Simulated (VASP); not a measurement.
# C18F in VASP: further runs, part 2 of 2

VASP 6.6.1. The steps go on from the part before.

### Step 3. Single point, PBE, collinear spin, zero start

File INCAR:

```
  PREC = Accurate
  ENCUT = 520
  EDIFF = 1E-6
  ISMEAR = 0
  SIGMA = 0.05
  LREAL = Auto
  LASPH = T
  NELM = 150
  ALGO = Normal
  ISIF = 2
  LWAVE = F
  LCHARG = F
  ISPIN = 2
  MAGMOM = 0 0 0 0 0 0 0 0 0 0 0 0 0 0 0 0 0 0 0
  LORBIT = 11
  GGA = PE
  NBANDS = 58
```

File KPOINTS:

```
Automatic mesh
0
Gamma
  2 2 1
```

File POSCAR:

```
C18F
1.0
    7.3980000000      0.0000000000      0.0000000000
   -3.6990000000      6.4068560000      0.0000000000
    0.0000000000      0.0000000000     12.0000000000
C F
18 1
Direct
   -0.0013136299     -0.0070135805      0.0831451667
    0.2199953208      0.1029787465      0.0794732500
   -0.0014368739      0.3258315779      0.0773042500
    0.2204514304      0.4368006710      0.0772815833
   -0.0012657926      0.6588158061      0.0831440000
    0.2200452085      0.7701907144      0.0794746667
    0.3324529212     -0.0071882371      0.0795833333
    0.5542962749      0.1037363724      0.0785450833
    0.3313873684      0.3255273726      0.0768378333
    0.5536330409      0.4369470767      0.0771140833
    0.3313949590      0.6589878093      0.0768385000
    0.5536404151      0.7698645014      0.0771095000
    0.6651960783     -0.0073458807      0.0786526667
    0.8875484830      0.1032689044      0.0788908333
    0.6652005372      0.3257298119      0.0786585833
    0.8875505754      0.4373817673      0.0788960000
    0.6623860085      0.6577847231      0.0796700833
    0.8850278021      0.7690369504      0.0980429167
    0.8307281151      0.7418560679      0.2488370000
```

Potentials or basis: VASP PAW PBE potentials, release 64 (C, F).

The run is started by

```bash
$ cat potpaw_PBE.64/C/POTCAR potpaw_PBE.64/F/POTCAR > POTCAR
$ mpirun -np 1 vasp_std > vasp.out
```

OUTCAR:

```text
PREC = Accurate
   ENCUT = 520
   EDIFF = 1E-6
   ISMEAR = 0
   LREAL = Auto
   LASPH = T
   NELM = 150
   ISIF = 2
   ISPIN = 2
   LORBIT = 11
   GGA = PE

 ion  position               nearest neighbor table
   1  0.999  0.993  0.083-   2 1.42  14 1.42  18 1.45
   2  0.220  0.103  0.079-   1 1.42   9 1.43   7 1.43
   3  0.999  0.326  0.077-   4 1.42  14 1.43  16 1.43
   4  0.220  0.437  0.077-   3 1.42  11 1.42   9 1.42
   5  0.999  0.659  0.083-   6 1.42  16 1.42  18 1.45
   6  0.220  0.770  0.079-   5 1.42  11 1.43   7 1.43
[... 9 lines left out ...]
  16  0.888  0.437  0.079-   5 1.42  15 1.42   3 1.43
  17  0.662  0.658  0.080-  12 1.42  10 1.42  18 1.44
  18  0.885  0.769  0.098-  17 1.44   5 1.45   1 1.45  19 1.84
  19  0.831  0.742  0.249-  18 1.84

  LATTYP: Found a hexagonal cell.
 ALAT       =     7.3980000000
 C/A-ratio  =     1.6220600162

  Lattice vectors:

 A1 = (   7.3980000000,   0.0000000000,   0.0000000000)
 A2 = (  -3.6990000000,   6.4068560000,   0.0000000000)
 A3 = (   0.0000000000,   0.0000000000,  12.0000000000)

Analysis of symmetry for initial positions (statically):
=====================================================================
 Subroutine PRICEL returns:
 Original cell was already a primitive cell.

 Routine SETGRP: Setting up the symmetry group for a
 hexagonal supercell.

 Subroutine GETGRP returns: Found  1 space group operations
 (whereof  1 operations were pure point group operations)
 out of a pool of 24 trial point group operations.

The static configuration has the point symmetry C_1 .

Analysis of symmetry for dynamics (positions and initial velocities):
[... 198 lines left out ...]
 k-point     1 :       0.0000    0.0000    0.0000
  band No.  band energies     occupation
      1     -23.4754      1.00000
      2     -21.8306      1.00000
      3     -19.3656      1.00000
      4     -19.3603      1.00000
      5     -19.3552      1.00000
      6     -19.3024      1.00000
[... 205 lines left out ...]
     50       3.9882      0.00000
     51       4.0640      0.00000
 Fermi energy:        -2.6764428682

 spin component 2

 k-point     1 :       0.0000    0.0000    0.0000
  band No.  band energies     occupation
      1     -23.4754      1.00000
      2     -21.8306      1.00000
      3     -19.3656      1.00000
      4     -19.3603      1.00000
      5     -19.3552      1.00000
      6     -19.3024      1.00000
[... 205 lines left out ...]
     50       3.9882      0.00000
     51       4.0640      0.00000
 [bands above 51 left out]

------------------------ aborting loop because EDIFF is reached ----------------------------------------

  FORCE on cell =-STRESS in cart. coord.  units (eV):
  Direction    XX          YY          ZZ          XY          YZ          ZX
  --------------------------------------------------------------------------------------
  -------------------------------------------------------------------------------------
  Total       -0.1112790     -0.2503173     -0.3383129      0.1052796      0.4553275      0.8105666
  in kB       -0.3134609     -0.7051166     -0.9529906      0.2965613      1.2826079      2.2832779
  external PRESSURE =      -0.6571894 kB  Pullay stress =       0.0000000 kB

 VOLUME and BASIS-vectors are now :
 -----------------------------------------------------------------------------
  energy-cutoff  :      520.00
  volume of cell :      568.78
      direct lattice vectors                 reciprocal lattice vectors
     7.398000000  0.000000000  0.000000000     0.135171668  0.078041398  0.000000000
    -3.699000000  6.406856000  0.000000000     0.000000000  0.156082796  0.000000000
     0.000000000  0.000000000 12.000000000     0.000000000  0.000000000  0.083333333

 POSITION                                       TOTAL-FORCE (eV/Angst)
 -----------------------------------------------------------------------------------
      3.71523      6.36192      0.99774        -0.016528     -0.003626      0.056798
      1.24661      0.65977      0.95368        -0.017461     -0.019747      0.012327
      6.18212      2.08756      0.92765        -0.014418     -0.006138     -0.014275
      0.01517      2.79852      0.92738        -0.015198     -0.018294     -0.024097
      4.95168      4.22094      0.99773        -0.025847     -0.021117      0.058102
     -1.22104      4.93450      0.95370        -0.027876     -0.007452      0.017080
[... 11 lines left out ...]
      3.70277      4.92711      1.17652        -0.037301     -0.009991      0.202732
      3.40160      4.75296      2.98604         0.397019      0.228789     -0.094594
 -----------------------------------------------------------------------------------
    total drift:                                0.008035     -0.003173     -0.000128

  FREE ENERGIE OF THE ION-ELECTRON SYSTEM (eV)
  ---------------------------------------------------
  free  energy   TOTEN  =      -168.3415233601 eV

  energy  without entropy=     -168.3415233601  energy(sigma->0) =     -168.34152336

 total charge

# of ion       s       p       d       tot
------------------------------------------
    1        0.862   1.780   0.000   2.643
    2        0.865   1.777   0.000   2.641
    3        0.865   1.777   0.000   2.642
    4        0.863   1.789   0.000   2.652
    5        0.862   1.780   0.000   2.643
    6        0.864   1.777   0.000   2.641
[... 11 lines left out ...]
   18        0.855   1.697   0.000   2.552
   19        1.750   4.254   0.000   6.004
--------------------------------------------------
tot         17.292  36.215   0.000  53.507

 magnetization (x)

# of ion       s       p       d       tot
------------------------------------------
    1        0.000  -0.000   0.000  -0.000
    2       -0.000  -0.000   0.000  -0.000
    3       -0.000  -0.000   0.000  -0.000
    4        0.000   0.000   0.000   0.000
    5        0.000  -0.000   0.000   0.000
    6       -0.000  -0.000   0.000  -0.000
[... 11 lines left out ...]
   18        0.000   0.000   0.000   0.000
   19       -0.000  -0.000   0.000  -0.000
--------------------------------------------------
tot          0.000  -0.000   0.000  -0.000
```

stdout:

```text
POSCAR found type information on POSCAR C F
 POSCAR found :  2 types and      19 ions
 scaLAPACK will be used
 LDA part: xc-table for (Slater+PW92), standard interpolation
 POSCAR, INCAR and KPOINTS ok, starting setup
 FFT: planning ... GRIDC
 FFT: planning ... GRID_SOFT
 FFT: planning ... GRID
 WAVECAR not read
 entering main loop
```

Wall time 5.9 min (1 thread of Intel Xeon 6975P-C (Granite Rapids), shared host); peak memory 0.87 GiB.

Results:

```yaml
Free_energy: -168.3415 eV
Largest_force: 0.468 eV/Å
Net_moment: 0.00 μB per cell
Valence_electrons_inside_the_program's_atomic_spheres: C 2.64, 2.65, 2.55 (each value once); F 6.00
```

Forces on the atoms (eV/Å):
```
C   -0.017 -0.004  0.057
C   -0.017 -0.020  0.012
C   -0.014 -0.006 -0.014
C   -0.015 -0.018 -0.024
C   -0.026 -0.021  0.058
C   -0.028 -0.007  0.017
C   -0.024 -0.014  0.019
C   -0.023 -0.016  0.009
C   -0.031 -0.008 -0.031
C   -0.018 -0.021 -0.050
C   -0.022 -0.012 -0.033
C   -0.021 -0.005 -0.049
C   -0.011 -0.008 -0.003
C   -0.020 -0.011  0.002
C   -0.017 -0.008  0.004
C   -0.019 -0.012 -0.001
C   -0.036 -0.029 -0.081
C   -0.037 -0.010  0.203
F    0.397  0.229 -0.095
```

Levels at points of the mesh, in eV from the Fermi level:
Spin up:
| k point | band 38 | band 39 | band 40 | band 41 | band 42 | band 43 |
| --- | --- | --- | --- | --- | --- | --- |
| (0.00, 0.00, 0.00) | -1.48 | 0.32 | 0.40 | 0.49 | 1.28 | 4.11 |
| (0.50, 0.00, 0.00) | -1.57 | -1.27 | -0.41 | 2.20 | 2.81 | 2.92 |
| (0.00, 0.50, 0.00) | -1.53 | -1.38 | -0.32 | 2.17 | 2.82 | 2.88 |
| (0.50, 0.50, 0.00) | -1.53 | -1.38 | -0.32 | 2.17 | 2.82 | 2.88 |
Spin down:
```csv
k point,band 36,band 37,band 38,band 39,band 40,band 41,band 42,band 43,band 44,band 45
"(0.00, 0.00, 0.00)",-1.80,-1.62,-1.48,0.32,0.40,0.49,1.28,4.11,5.19,5.20
"(0.50, 0.00, 0.00)",-2.27,-2.18,-1.57,-1.27,-0.41,2.20,2.81,2.92,2.98,3.42
"(0.00, 0.50, 0.00)",-2.30,-2.14,-1.53,-1.38,-0.32,2.17,2.82,2.88,2.98,3.42
"(0.50, 0.50, 0.00)",-2.31,-2.14,-1.53,-1.38,-0.32,2.17,2.82,2.88,2.98,3.42
```

Caveat: the k points lie up to 0.49 Å⁻¹ apart; there is no dipole correction, which matters where the two faces differ; no moment was typed at the start, so none could form.
